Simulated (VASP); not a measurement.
**Mo: elastic constants with LDA**

Crystal: Mo.

```
Mo
1.0
    -1.58381    1.58381    1.58381
     1.58381   -1.58381    1.58381
     1.58381    1.58381   -1.58381
Mo
1
Cartesian
  0.0000 0.0000 0.0000
```

* Program: VASP 6.6.1
* Task: elastic constants
* Functional: LDA
* Potentials or basis: VASP PAW LDA potentials, release 64 (Mo_sv)
* Cutoff: 600 eV
* k mesh: 9 × 9 × 9
* Occupations: fermi-dirac, width 0.05 eV
* Spin: no spin polarisation
* Dipole correction: no
* Ions in elastic constants: relaxed
* Further INCAR settings: ALGO = Normal; EDIFF = 1e-08; NBANDS = 13; IBRION = 6; POTIM = 0.015; NSW = 1; ISIF = 3

| Property | Result |
| --- | --- |
| Elastic constants C11, C12, C44 | 434, 139, 95 GPa |
| Voigt bulk modulus | 237 GPa |

Elastic tensor in Voigt notation (GPa, in the Cartesian axes of the cell as first typed):
```
434 139 139   0   0   0
139 434 139   0   0   0
139 139 434   0   0   0
  0   0   0  95   0   0
  0   0   0   0  95   0
  0   0   0   0   0  95
```

Clamped-ion elastic tensor (GPa):
```
434 139 139   0   0   0
139 434 139   0   0   0
139 139 434   0   0   0
  0   0   0  95   0   0
  0   0   0   0  95   0
  0   0   0   0   0  95
```

Run time: 3.1 min on 1 thread of Intel Xeon 8259CL (shared host), peak memory 0.22 GiB.

Pressure term: the cell is under a tension of 13.4 GPa (a pressure of −13.4 GPa), the mean of the first three numbers on OUTCAR's first "in kB" line. VASP's IBRION = 6 tables leave the pressure out of the nine constants of the upper-left block (C11, C12, …, C33). This is a convention, and it matters only for a stressed cell: the moduli and the test of stability need the slopes of stress against strain, which include it. So 13.4 GPa was taken from those nine, and the others, such as C44, are unchanged. That makes C11 434 GPa in place of 448, and the Voigt bulk modulus 237 GPa in place of 251.

Caveat: the cell is under stress, which shifts elastic constants.
